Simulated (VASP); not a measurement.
A run of VASP 6.6.1 is set up as follows.

Contents of POSCAR:

```
InSb
1.0
   -0.0264861241      3.2847136135      3.3111997376
    3.2847136135     -0.0264861241      3.3111997376
    3.2582274894      3.2582274894      0.0000000000
In Sb
1 1
Direct
   -0.0012502684     -0.0012502684      0.0012502684
    0.2512502684      0.2512502684      0.2487497316
```

The input INCAR.step1:

```
PREC     = Accurate       # precision mode
ENCUT    = 550            # plane-wave cutoff, eV
ISMEAR   = 0              # smearing method
SIGMA    = 0.1            # smearing width, eV
LREAL    = F              # projectors in reciprocal space
LASPH    = T              # aspherical terms in the spheres
NELM     = 120            # most SCF steps
NBANDS   = 16             # bands
GGA      = PE             # functional
ALGO     = Normal         # electronic algorithm
EDIFF    = 1E-5           # SCF threshold, eV
LWAVE    = T              # write WAVECAR
LCHARG   = F              # write CHGCAR
GGA_COMPAT= F
```

The input INCAR.step2:

```
PREC     = Accurate       # precision mode
ENCUT    = 550            # plane-wave cutoff, eV
EDIFF    = 1E-6           # SCF threshold, eV
ISMEAR   = 0              # smearing method
SIGMA    = 0.1            # smearing width, eV
LREAL    = F              # projectors in reciprocal space
LASPH    = T              # aspherical terms in the spheres
NELM     = 120            # most SCF steps
ALGO     = Normal         # electronic algorithm
ISIF     = 2              # what is computed and relaxed
LWAVE    = F              # write WAVECAR
LCHARG   = F              # write CHGCAR
METAGGA  = R2SCAN         # meta-GGA
LMIXTAU  = T            
NBANDS   = 16             # bands
ISTART   = 1            
GGA_COMPAT= F
```

The input KPOINTS:

```
Automatic mesh
0
Gamma
  10 10 10
```

Potentials or basis: VASP PAW PBE potentials, release 64 (In_d, Sb).

Run with:

```bash
$ cat potpaw_PBE.64/In_d/POTCAR potpaw_PBE.64/Sb/POTCAR > POTCAR
$ cp INCAR.step1 INCAR
$ mpirun -np 1 vasp_std > vasp.out
$ cp INCAR.step2 INCAR
$ mpirun -np 1 vasp_std > vasp.out
```

(1) What does it give for the pressure?

(2) Estimate the band gap on the k mesh.

## Answers

(1) -0.6 GPa.

(2) 0.08 eV.

Caveat: the cell differs from its parent crystal (strained cell); semilocal functionals underestimate gaps, and a narrow one can read as zero; the PAW data sets were made with another functional, which shifts forces and pressure a little; spin-orbit coupling is left out, which moves the levels of the heavy elements.

Run time: the r2SCAN single point behind this (2 atoms in its input) took 17 min of wall time on one MPI rank of virtual AMD Turin. The host was shared with other jobs, which can slow a run.
